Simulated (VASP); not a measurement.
# ZrO2 in VASP: single point with PBE

Aim: the single point of ZrO2 with PBE.

All numbers are computed with VASP 6.6.1; they aren't measurements. Logs are shortened: lines on timing, memory, paths and dates and some standing lists are left out, and cuts for length are marked.

## Step 1: The cell of the first run

The cell holds a slab with vacuum, 21 atoms: a = 3.617 Å, b = 3.617 Å, c = 33.199 Å, α = 90.00°, β = 90.00°, γ = 120.00°.

## Step 2: Single point, PBE

The input, INCAR:

```
SYSTEM = ZrO2
  ALGO = Normal
  DIPOL = 0.5 0.5 0.500
  EDIFF = 1E-6
  ENCUT = 520
  GGA = PE
  GGA_COMPAT = .FALSE.
  IDIPOL = 3
  ISIF = 2
  ISMEAR = 0
  LASPH = .TRUE.
  LCHARG = .TRUE.
  LDIPOL = .TRUE.
  LELF = .TRUE.
  LREAL = .FALSE.
  LVACPOTAV = .TRUE.
  LVHAR = .TRUE.
  LWAVE = .FALSE.
  NBANDS = 100
  NELM = 120
  NELMDL = -8
  PREC = Accurate
  SIGMA = 0.03
```

The input, KPOINTS:

```
k-points
0
G
  6 6 1
  0 0 0
```

The input, POSCAR:

```
ZrO2
1.0
    3.6174700551      0.0000000000      0.0000000000
   -1.8087350275      3.1328209651      0.0000000000
    0.0000000000      0.0000000000     33.1987597316
O Zr
14 7
Direct
    1.0000000000      0.0000000000      0.2106459414
    0.3333333333      0.6666666667      0.2567400023
    0.6666666667      0.3333333333      0.2992776645
    1.0000000000      1.0000000000      0.3439560858
    0.3333333333      0.6666666667      0.3888904223
    0.6666666667      0.3333333333      0.4333198174
    1.0000000000      0.0000000000      0.4777410132
    0.3333333333      0.6666666667      0.5222572783
    0.6666666667      0.3333333333      0.5666785051
    1.0000000000      0.0000000000      0.6111078065
    0.3333333333      0.6666666667      0.6560421611
    0.6666666667      0.3333333333      0.7007206435
    0.0000000000      0.0000000000      0.7432582419
    0.3333333333      0.6666666667      0.7893522667
    0.6666666667      0.3333333333      0.2344998407
    0.3333333333      0.6666666667      0.3217500133
    0.0000000000      0.0000000000      0.4110756886
    0.6666666667      0.3333333333      0.4999991703
    0.3333333333      0.6666666667      0.5889225749
    0.0000000000      0.0000000000      0.6782482486
    0.6666666667      0.3333333333      0.7654983771
```

Potentials or basis: VASP PAW PBE potentials, release 64 (O, Zr_sv).

The run is started by

```sh
$ cat potpaw_PBE.64/O/POTCAR potpaw_PBE.64/Zr_sv/POTCAR > POTCAR
$ mpirun -np 1 vasp_std > vasp.out
```

OUTCAR:

```text
SYSTEM = ZrO2
   EDIFF = 1E-6
   ENCUT = 520
   GGA = PE
   ISIF = 2
   ISMEAR = 0
   LASPH = .TRUE.
   LREAL = .FALSE.
   NELM = 120
   NELMDL = -8
   PREC = Accurate

 ion  position               nearest neighbor table
   1  0.000  0.000  0.211-  15 2.23  15 2.23  15 2.23
   2  0.333  0.667  0.257-  16 2.16  15 2.22  15 2.22  15 2.22
   3  0.667  0.333  0.299-  15 2.15  16 2.22  16 2.22  16 2.22
   4  0.000  0.000  0.344-  16 2.21  16 2.21  16 2.21  17 2.23
   5  0.333  0.667  0.389-  17 2.21  17 2.21  17 2.21  16 2.23
   6  0.667  0.333  0.433-  18 2.21  17 2.22  17 2.22  17 2.22
   7  0.000  0.000  0.478-  17 2.21  18 2.22  18 2.22  18 2.22
   8  0.333  0.667  0.522-  19 2.21  18 2.22  18 2.22  18 2.22
   9  0.667  0.333  0.567-  18 2.21  19 2.22  19 2.22  19 2.22
  10  0.000  0.000  0.611-  19 2.21  19 2.21  19 2.21  20 2.23
  11  0.333  0.667  0.656-  20 2.21  20 2.21  20 2.21  19 2.23
  12  0.667  0.333  0.701-  21 2.15  20 2.22  20 2.22  20 2.22
  13  0.000  0.000  0.743-  20 2.16  21 2.22  21 2.22  21 2.22
  14  0.333  0.667  0.789-  21 2.23  21 2.23  21 2.23
  15  0.667  0.333  0.234-   3 2.15   2 2.22   2 2.22   2 2.22   1 2.23   1 2.23   1 2.23  16 3.57
                            16 3.57  16 3.57
  16  0.333  0.667  0.322-   2 2.16   4 2.21   4 2.21   4 2.21   3 2.22   3 2.22   3 2.22   5 2.23
                            15 3.57  15 3.57  15 3.57  17 3.63  17 3.63  17 3.63
  17  0.000  0.000  0.411-   7 2.21   5 2.21   5 2.21   5 2.21   6 2.22   6 2.22   6 2.22   4 2.23
                            18 3.62  18 3.62  18 3.62  16 3.63  16 3.63  16 3.63
  18  0.667  0.333  0.500-   9 2.21   6 2.21   8 2.22   8 2.22   8 2.22   7 2.22   7 2.22   7 2.22
                            19 3.62  19 3.62  19 3.62  17 3.62  17 3.62  17 3.62
  19  0.333  0.667  0.589-   8 2.21  10 2.21  10 2.21  10 2.21   9 2.22   9 2.22   9 2.22  11 2.23
                            18 3.62  18 3.62  18 3.62  20 3.63  20 3.63  20 3.63
  20  0.000  0.000  0.678-  13 2.16  11 2.21  11 2.21  11 2.21  12 2.22  12 2.22  12 2.22  10 2.23
                            21 3.57  21 3.57  21 3.57  19 3.63  19 3.63  19 3.63
  21  0.667  0.333  0.765-  12 2.15  13 2.22  13 2.22  13 2.22  14 2.23  14 2.23  14 2.23  20 3.57
                            20 3.57  20 3.57

  LATTYP: Found a hexagonal cell.
 ALAT       =     3.6174700551
 C/A-ratio  =     9.1773419616

  Lattice vectors:

 A1 = (   3.6174700551,   0.0000000000,   0.0000000000)
 A2 = (  -1.8087350275,   3.1328209651,   0.0000000000)
 A3 = (   0.0000000000,   0.0000000000,  33.1987597316)

Analysis of symmetry for initial positions (statically):
=====================================================================
 Subroutine PRICEL returns:
 Original cell was already a primitive cell.

 Routine SETGRP: Setting up the symmetry group for a
 hexagonal supercell.

 Subroutine GETGRP returns: Found 12 space group operations
 (whereof  6 operations were pure point group operations)
 out of a pool of 24 trial point group operations.

The static configuration has the point symmetry C_3v.
 The point group associated with its full space group is D_3d.

Analysis of symmetry for dynamics (positions and initial velocities):
=====================================================================
 Subroutine PRICEL returns:
 Original cell was already a primitive cell.

 Routine SETGRP: Setting up the symmetry group for a
 hexagonal supercell.

 Subroutine GETGRP returns: Found 12 space group operations
 (whereof  6 operations were pure point group operations)
 out of a pool of 24 trial point group operations.

The dynamic configuration has the point symmetry C_3v.
 The point group associated with its full space group is D_3d.

 Subroutine INISYM returns: Found 12 space group operations
 (whereof  6 operations are pure point group operations),
 and found     1 'primitive' translations

----------------------------------------------------------------------------------------

                                     Primitive cell

  volume of cell :     376.2378

  direct lattice vectors                    reciprocal lattice vectors
     3.617470055  0.000000000  0.000000000     0.276436290  0.159600566  0.000000000
    -1.808735028  3.132820965  0.000000000     0.000000000  0.319201133  0.000000000
     0.000000000  0.000000000 33.198759732     0.000000000  0.000000000  0.030121607

  length of vectors
     3.617470055  3.617470055 33.198759732     0.319201133  0.319201133  0.030121607

  position of ions in fractional coordinates (direct lattice)
[... 57 lines left out ...]
     0.046072715  0.026600094  0.000000000     0.166666667  0.000000000  0.000000000
     0.000000000  0.053200189  0.000000000     0.000000000  0.166666667  0.000000000
     0.000000000  0.000000000  0.030121607     0.000000000  0.000000000  1.000000000

  Length of vectors
     0.053200189  0.053200189  0.030121607

  Shift w.r.t. Gamma in fractional coordinates (k-lattice)
     0.000000000  0.000000000  0.000000000

 Subroutine IBZKPT returns following result:
 ===========================================

 Found      7 irreducible k-points:

 Following reciprocal coordinates:
            Coordinates               Weight
  0.000000  0.000000  0.000000      1.000000
  0.166667 -0.000000  0.000000      6.000000
  0.333333 -0.000000  0.000000      6.000000
  0.500000 -0.000000  0.000000      3.000000
  0.166667  0.166667  0.000000      6.000000
  0.333333  0.166667  0.000000     12.000000
  0.333333  0.333333  0.000000      2.000000
   k-points           NKPTS =      7   k-points in BZ     NKDIM =      7   number of bands    NBANDS=    100
   number of dos      NEDOS =    301   number of ions     NIONS =     21
   total plane-waves  NPLWV = 196000
   dimension x,y,z NGX =    28 NGY =   28 NGZ =  250
   dimension x,y,z NGXF=    56 NGYF=   56 NGZF=  500
   ions per type =              14   7
   NGX,Y,Z   is equivalent  to a cutoff of  12.87, 12.87, 12.52 a.u.
   NGXF,Y,Z  is equivalent  to a cutoff of  25.74, 25.74, 25.04 a.u.
 SYSTEM =  ZrO2
   PREC   = accura    normal or accurate (medium, high low for compatibility)
   ISTART =      0    job   : 0-new  1-cont  2-samecut
   ICHARG =      2    charge: 1-file 2-atom 10-const
   ISPIN  =      1    spin polarized calculation?
   LNONCOLLINEAR =      F non collinear calculations
   LSORBIT =      F    spin-orbit coupling
   LASPH  =      T    aspherical Exc in radial PAW
   ENCUT  =  520.0 eV  38.22 Ry    6.18 a.u.   6.73  6.73 61.73*2*pi/ulx,y,z
   NELM   =    120;   NELMIN=  2; NELMDL= -8     # of ELM steps
   EDIFF  = 0.1E-05   stopping-criterion for ELM
   LREAL  =      F    real-space projection
   EDIFFG = 0.1E-04   stopping-criterion for IOM
   NSW    =      0    number of steps for IOM
   IBRION =     -1    ionic relax: 0-MD 1-quasi-New 2-CG
   NFREE  =      0    steps in history (QN), initial steepest desc. (CG)
   ISIF   =      2    stress and relaxation
   ISYM   =      2    0-nonsym 1-usesym 2-fastsym
   POTIM  = 0.5000    time-step for ionic-motion
   TEBEG  =    0.0;   TEEND  =   0.0 temperature during run
   PSTRESS=    0.0 pullay stress
   NELECT =     168.0000    total number of electrons
   NUPDOWN=      -1.0000    fix difference up-down
   EMIN   =  10.00;   EMAX   =-10.00  energy-range for DOS
   EFERMI =   0.00;   METHOD = LEGACY
   ISMEAR =     0;   SIGMA  =   0.03  broadening in eV -4-tet -1-fermi 0-gaus
   EFERMI_NEDOS =   21; number of points for ismear=-14 and -15
   IALGO  =     38    algorithm
   IMIX   =      4    mixing-type and parameters
     AMIX     =   0.40;   BMIX     =  1.00
     AMIX_MAG =   1.60;   BMIX_MAG =  1.00
  volume/ion in A,a.u.               =      17.92       120.90
  Fermi-wavevector in a.u.,A,eV,Ry     =   1.251288  2.364591 21.302922  1.565721
  Thomas-Fermi vector in A             =   2.385242
   LORBIT       =      0    0 simple, 1 ext, 2 COOP (PROOUT), +10 PAW based schemes
   GGA     = PE    functional components
   LHFCALC =     F    Hartree Fock is set to
   AEXX    =    0.0000 exact exchange contribution
   IVDW    =     0    specifies the selected vdW correction
   LEPSILON=     F    determine dielectric tensor
   LRPA    =     F    only Hartree local field effects (RPA)
 non-spin polarized calculation
 Gauss-broadening in eV      SIGMA  =   0.03
  energy-cutoff  :      520.00
  volume of cell :      376.24
 maximum number of plane-waves:     10158
 NGX is ok and might be reduce to    28
   NGX = 13   NGY = 13   NGZ =123

 number of electron     168.0000009 magnetization

 dipolmoment           0.000000      0.000000      0.004531 electrons x Angstroem

 Free energy of the ion-electron system (eV)
  ---------------------------------------------------
  ext. energy  EPLUGINS =         0.00000000
  ---------------------------------------------------
  free energy    TOTEN  =      -198.81962998 eV

  energy without entropy =     -198.81962998  energy(sigma->0) =     -198.81962998

 E-fermi :   1.9347     XC(G=0):  -7.7280

 val. band max:        1.7552339388   @ k =   0.5000  -0.0000   0.0000
 cond. band min:       5.1640501609   @ k =   0.0000   0.0000   0.0000
 fundamental gap:      3.4088162222
 Fermi energy:         1.9347360598

 k-point     1 :       0.0000    0.0000    0.0000
  band No.  band energies     occupation
      1     -46.3862      2.00000
      2     -46.3702      2.00000
      3     -46.3599      2.00000
      4     -46.3475      2.00000
      5     -46.3238      2.00000
      6     -46.2769      2.00000
[... 682 lines left out ...]
     95       6.4254      0.00000
     96       6.4651      0.00000
 [bands above 96 left out]

------------------------ aborting loop because EDIFF is reached ----------------------------------------

  FORCE on cell =-STRESS in cart. coord.  units (eV):
  Direction    XX          YY          ZZ          XY          YZ          ZX
  --------------------------------------------------------------------------------------
  -------------------------------------------------------------------------------------
  Total       -6.6588874     -6.6588874      0.4541107     -0.0000000      0.0000000      0.0000000
  in kB      -28.3563203    -28.3563203      1.9337927     -0.0000000      0.0000000      0.0000000
  external PRESSURE =     -18.2596160 kB  Pullay stress =       0.0000000 kB

 VOLUME and BASIS-vectors are now :
 -----------------------------------------------------------------------------
  energy-cutoff  :      520.00
  volume of cell :      376.24
      direct lattice vectors                 reciprocal lattice vectors
     3.617470055  0.000000000  0.000000000     0.276436290  0.159600566  0.000000000
    -1.808735028  3.132820965  0.000000000     0.000000000  0.319201133  0.000000000
     0.000000000  0.000000000 33.198759732     0.000000000  0.000000000  0.030121607

 POSITION                                       TOTAL-FORCE (eV/Angst)
 -----------------------------------------------------------------------------------
      0.00000      0.00000      6.99318         0.000000      0.000000     -0.006146
     -0.00000      2.08855      8.52345         0.000000      0.000000     -0.012963
      1.80874      1.04427      9.93565         0.000000     -0.000000      0.012255
      0.00000      0.00000     11.41892         0.000000     -0.000000      0.004206
     -0.00000      2.08855     12.91068         0.000000     -0.000000     -0.001307
      1.80874      1.04427     14.38568        -0.000000     -0.000000      0.001458
[... 13 lines left out ...]
      0.00000      0.00000     22.51700         0.000000     -0.000000     -0.015421
      1.80874      1.04427     25.41360        -0.000000      0.000000      0.049397
 -----------------------------------------------------------------------------------
    total drift:                               -0.000001      0.000001      1.368399

  FREE ENERGIE OF THE ION-ELECTRON SYSTEM (eV)
  ---------------------------------------------------
  free  energy   TOTEN  =      -198.8196299844 eV

  energy  without entropy=     -198.8196299844  energy(sigma->0) =     -198.81962998

 vacuum level on the upper side and lower side of the slab         8.640         8.568
```

Wall time 18 min (1 thread of Oxide Virtual Turin-like, shared host); peak memory 0.51 GiB.

What came out:

```yaml
Free_energy: -198.8196 eV
Largest_force: 0.049 eV/Å
Band_gap_on_the_k_mesh: 3.41 eV (least direct gap 3.76 eV)
```

Forces in eV/Å, atoms in the order of the input:
```
O    0.000  0.000 -0.006
O    0.000  0.000 -0.013
O    0.000  0.000  0.012
O    0.000  0.000  0.004
O    0.000  0.000 -0.001
O    0.000  0.000  0.001
O    0.000  0.000  0.001
O    0.000  0.000 -0.001
O    0.000  0.000 -0.001
O    0.000  0.000  0.001
O    0.000  0.000 -0.004
O    0.000  0.000 -0.012
O    0.000  0.000  0.013
O    0.000  0.000  0.006
Zr   0.000  0.000 -0.049
Zr   0.000  0.000  0.015
Zr   0.000  0.000  0.003
Zr   0.000  0.000  0.000
Zr   0.000  0.000 -0.003
Zr   0.000  0.000 -0.015
Zr   0.000  0.000  0.049
```
